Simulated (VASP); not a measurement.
Input of a VASP 6.6.1 run:

File INCAR:

```
SYSTEM = B2O3
ALGO = Normal
EDIFF = 1E-6
ENCUT = 600
GGA = CA
GGA_COMPAT = .False.
ISIF = 2
ISMEAR = 0
LASPH = .True.
LCHARG = .True.
LELF = .True.
LREAL = .False.
LVHAR = .True.
LWAVE = .False.
NBANDS = 35
NELM = 120
PREC = Accurate
SIGMA = 0.02
```

KPOINTS

```
k-points
0
Gamma
  6 6 6
  0 0 0
```

POSCAR

```
B2O3
1.0
    3.9028299274     -2.3079239339      0.0000000000
    3.9028299274      2.3079239339      0.0000000000
    0.0000000000      0.0000000000      4.1309493444
B O
4 6
Direct
    0.0081679955      0.3234772393      0.5675594858
    0.9918320045      0.6765227607      0.0675594858
    0.3234772393      0.0081679955      0.0675594858
    0.6765227607      0.9918320045      0.5675594858
    0.7608111791      0.2391888209      0.5037555099
    0.2391888209      0.7608111791      0.0037555099
    0.9175265381      0.6594269341      0.4168637543
    0.0824734619      0.3405730659      0.9168637543
    0.6594269341      0.9175265381      0.9168637543
    0.3405730659      0.0824734619      0.4168637543
```

Potentials or basis: VASP PAW LDA potentials, release 64 (B, O).

The run is started by

```sh
$ cat potpaw_LDA.64/B/POTCAR potpaw_LDA.64/O/POTCAR > POTCAR
$ mpirun -np 1 vasp_std > vasp.out
```

Question: What does it give for the band gap on the k mesh?

Answer: 8.35 eV (least direct gap 8.60 eV).

Question: Predict the pressure.

Answer: -3.1 GPa.

Question: What does it give for the largest force?

Answer: 0.030 eV/Å.

Stress tensor (GPa, compression positive):
```
-2.32  0.00  0.00
 0.00 -2.85  0.00
 0.00  0.00 -4.11
```

Caveat: the cell differs from its parent crystal (strained cell); the cell stands under tension. A k mesh can miss the band edges.

Run time: the LDA single point behind this (10 atoms in its input) took 2.4 min (wall time) on one MPI rank of Intel Xeon (Emerald Rapids). The host was shared, so the time is rough.
